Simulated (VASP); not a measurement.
# MnS (I-4m2) in VASP: further runs, part 2 of 2

VASP 6.6.1. The steps go on from the part before.

## Step 3: Single point, r2SCAN, collinear spin, antiferromagnetic start (20.44 Å³/atom)

This run uses another cell than the first one, of 20.44 Å³/atom.

Contents of POSCAR:

```
MnS
1.0
    0.0000000000      2.7595121451     -2.7595121451
    0.0000000000      2.7595121451      2.7595121451
    5.3688232347      0.0000000000      0.0000000000
Mn S
2 2
Direct
    0.0000000000      0.0000000000      0.0000000000
    0.5000000000      0.5000000000      0.5000000000
    0.0000000000      0.5000000000      0.2500000007
    0.5000000000      1.0000000000      0.7499999993
```

Contents of INCAR.step1:

```
PREC     = Accurate       # precision mode
ENCUT    = 550            # plane-wave cutoff, eV
ISMEAR   = 0              # smearing method
SIGMA    = 0.05           # smearing width, eV
LREAL    = False          # projectors in reciprocal space
LASPH    = True           # aspherical terms in the spheres
NELM     = 200            # most SCF steps
ISPIN    = 2              # spin polarisation
MAGMOM   = 4.5 -4.5 0 0   # initial moments
LMAXMIX  = 4              # l up to which the mixer works
NBANDS   = 31             # bands
GGA      = PE             # functional
ALGO     = Normal         # electronic algorithm
EDIFF    = 1E-5           # SCF threshold, eV
LWAVE    = True           # write WAVECAR
LCHARG   = False          # write CHGCAR
GGA_COMPAT= False
```

Contents of INCAR.step2:

```
PREC     = Accurate       # precision mode
ENCUT    = 550            # plane-wave cutoff, eV
EDIFF    = 1E-6           # SCF threshold, eV
ISMEAR   = 0              # smearing method
SIGMA    = 0.05           # smearing width, eV
LREAL    = False          # projectors in reciprocal space
LASPH    = True           # aspherical terms in the spheres
NELM     = 200            # most SCF steps
ALGO     = Normal         # electronic algorithm
ISIF     = 2              # what is computed and relaxed
LWAVE    = False          # write WAVECAR
LCHARG   = True           # write CHGCAR
ISPIN    = 2              # spin polarisation
MAGMOM   = 4.5 -4.5 0 0   # initial moments
LORBIT   = 11             # projections on sites
LMAXMIX  = 4              # l up to which the mixer works
METAGGA  = R2SCAN         # meta-GGA
LMIXTAU  = True         
LELF     = True           # ELF
LVHAR    = True         
NBANDS   = 31             # bands
ISTART   = 1            
GGA_COMPAT= False
```

Contents of KPOINTS:

```
Automatic mesh
0
Gamma
  6 6 4
```

Potentials or basis: VASP PAW PBE potentials, release 64 (Mn_pv, S).

Command:

```bash
$ cat potpaw_PBE.64/Mn_pv/POTCAR potpaw_PBE.64/S/POTCAR > POTCAR
$ cp INCAR.step1 INCAR
$ mpirun -np 1 vasp_std > vasp.out
$ cp INCAR.step2 INCAR
$ mpirun -np 1 vasp_std > vasp.out
```

It took 6.7 min on 1 thread of Oxide Virtual Turin-like, shared host; peak memory 0.27 GiB.

The run converged. Its results:

```
Free energy                                           : -50.1153 eV
Pressure                                              : 2.6 GPa
Band gap on the k mesh                                : 1.98 eV
Net moment                                            : 0.00 μB per cell
Site moments                                          : Mn +4.23, -4.23; S +0.00 μB
Valence electrons inside the program's atomic spheres : Mn 11.45; S 3.81
```

Stress tensor (GPa, compression positive):
```
2.69 0.00 0.00
0.00 2.60 0.00
0.00 0.00 2.60
```

Levels at points of the mesh, in eV from the valence-band top:
Spin up:
```csv
k point,band 17,band 18,band 19,band 20,band 21,band 22
"(0.00, 0.00, 0.00)",-0.76,-0.12,-0.12,2.44,2.87,3.17
"(0.50, 0.00, 0.00)",-1.50,-1.00,-0.48,2.71,2.91,3.10
"(0.50, 0.50, 0.00)",-1.92,-1.85,-1.29,1.98,1.98,2.44
"(0.00, 0.00, 0.50)",-0.73,0.00,0.00,2.78,2.86,3.61
"(0.50, 0.00, 0.50)",-1.31,-0.27,-0.19,2.70,2.85,2.93
"(0.50, 0.50, 0.50)",-2.26,-2.01,-1.46,2.35,2.35,2.83
```
Spin down:
```tsv
k point	band 16	band 17	band 18	band 19	band 20	band 21	band 22	band 23
(0.00, 0.00, 0.00)	-2.17	-0.76	-0.12	-0.12	2.44	2.87	3.17	3.18
(0.50, 0.00, 0.00)	-1.69	-1.50	-1.00	-0.48	2.71	2.91	3.10	3.28
(0.50, 0.50, 0.00)	-1.92	-1.92	-1.85	-1.29	1.98	1.98	2.44	2.92
(0.00, 0.00, 0.50)	-2.30	-0.73	0.00	0.00	2.78	2.86	3.61	3.88
(0.50, 0.00, 0.50)	-1.65	-1.31	-0.27	-0.19	2.70	2.85	2.93	3.58
(0.50, 0.50, 0.50)	-2.26	-2.26	-2.01	-1.46	2.35	2.35	2.83	3.03
```

Caveat: the antiferromagnetic order is the one typed at the start, and another may lie lower; the PAW data sets were made with another functional, which shifts forces and pressure a little.

## Step 4: Single point, r2SCAN, collinear spin, antiferromagnetic start (20.87 Å³/atom)

Contents of POSCAR:

```
MnS
1.0
    0.0000000000      2.7712501638     -2.7712501638
    0.0000000000      2.7712501638      2.7712501638
    5.4343437211      0.0000000000      0.0000000000
Mn S
2 2
Direct
    0.0000000000      0.0000000000      0.0000000000
    0.5000000000      0.5000000000      0.5000000000
    0.0000000000      0.5000000000      0.2499999987
    0.5000000000      1.0000000000      0.7500000013
```

Contents of INCAR.step1:

```
PREC = Accurate ; ENCUT = 550
ISMEAR = 0 ; SIGMA = 0.05
LREAL = False ; LASPH = True
NELM = 200 ; ISPIN = 2
MAGMOM = 4.54 -4.54 0 0 ; LMAXMIX = 4
NBANDS = 31 ; GGA = PE
ALGO = Normal ; EDIFF = 1E-5
LWAVE = True ; LCHARG = False
GGA_COMPAT = False
```

Contents of INCAR.step2:

```
PREC = Accurate ; ENCUT = 550
EDIFF = 1E-6 ; ISMEAR = 0
SIGMA = 0.05 ; LREAL = False
LASPH = True ; NELM = 200
ALGO = Normal ; ISIF = 2
LWAVE = False ; LCHARG = False
ISPIN = 2 ; MAGMOM = 4.54 -4.54 0 0
LORBIT = 11 ; LMAXMIX = 4
METAGGA = R2SCAN ; LMIXTAU = True
NBANDS = 31 ; ISTART = 1
GGA_COMPAT = False
```

KPOINTS is that of step 3.

Command:

```bash
$ cat potpaw_PBE.64/Mn_pv/POTCAR potpaw_PBE.64/S/POTCAR > POTCAR
$ cp INCAR.step1 INCAR
$ mpirun -np 1 vasp_std > vasp.out
$ cp INCAR.step2 INCAR
$ mpirun -np 1 vasp_std > vasp.out
```

Wall time 5 min (1 thread of Oxide Virtual Turin-like, shared host); peak memory 0.27 GiB.

It converged, with:

- Free energy: -50.1358 eV
- Pressure: 1.3 GPa
- Band gap on the k mesh: 2.06 eV
- Net moment: 0.00 μB per cell
- Site moments: Mn +4.26, -4.26; S +0.00 μB
- Valence electrons inside the program's atomic spheres: Mn 11.43; S 3.80

Levels at points of the mesh, in eV from the valence-band top:
Spin up:
```tsv
k point	band 17	band 18	band 19	band 20	band 21	band 22
(0.00, 0.00, 0.00)	-0.72	-0.11	-0.11	2.48	2.94	3.14
(0.50, 0.00, 0.00)	-1.48	-1.00	-0.44	2.78	2.95	3.14
(0.50, 0.50, 0.00)	-1.87	-1.83	-1.29	2.06	2.06	2.48
(0.00, 0.00, 0.50)	-0.74	0.00	0.00	2.81	2.93	3.60
(0.50, 0.00, 0.50)	-1.27	-0.30	-0.17	2.77	2.91	2.98
(0.50, 0.50, 0.50)	-2.19	-1.98	-1.44	2.41	2.41	2.90
```
Spin down:
```tsv
k point	band 16	band 17	band 18	band 19	band 20	band 21	band 22	band 23
(0.00, 0.00, 0.00)	-2.16	-0.72	-0.11	-0.11	2.48	2.94	3.14	3.17
(0.50, 0.00, 0.00)	-1.64	-1.48	-1.00	-0.44	2.78	2.95	3.14	3.31
(0.50, 0.50, 0.00)	-1.87	-1.87	-1.83	-1.29	2.06	2.06	2.48	2.99
(0.00, 0.00, 0.50)	-2.26	-0.74	0.00	0.00	2.81	2.93	3.60	3.91
(0.50, 0.00, 0.50)	-1.61	-1.27	-0.30	-0.17	2.77	2.91	2.98	3.60
(0.50, 0.50, 0.50)	-2.19	-2.19	-1.98	-1.44	2.41	2.41	2.90	3.10
```

Caveat: the antiferromagnetic order is the one typed at the start, and another may lie lower; the PAW data sets were made with another functional, which shifts forces and pressure a little. A k mesh can miss the band edges.

## Step 5: Overview

```tsv
task	cell	gap on the mesh (eV)	pressure (GPa)	moment (μB)
relaxation of shape and atoms at fixed volume	relaxed from a = 3.919, b = 3.919, c = 5.434 Å, 4 atoms	2.06	1.3	0.00
single point	a = 3.903, b = 3.903, c = 5.369 Å, 4 atoms	1.98	2.6	0.00
single point	a = 3.919, b = 3.919, c = 5.434 Å, 4 atoms	2.06	1.3	0.00
```

Alike in all rows: level r2SCAN; potentials or basis VASP PAW PBE potentials, release 64 (Mn_pv, S); spin collinear, antiferromagnetic start; k mesh 6 × 6 × 4; cutoff (eV) 550; smearing gaussian 0.05 eV.

Caveats: the antiferromagnetic order is the one typed at the start, and another may lie lower; the PAW data sets were made with another functional, which shifts forces and pressure a little.

Absolute energies hang on the potentials; compare differences alone.
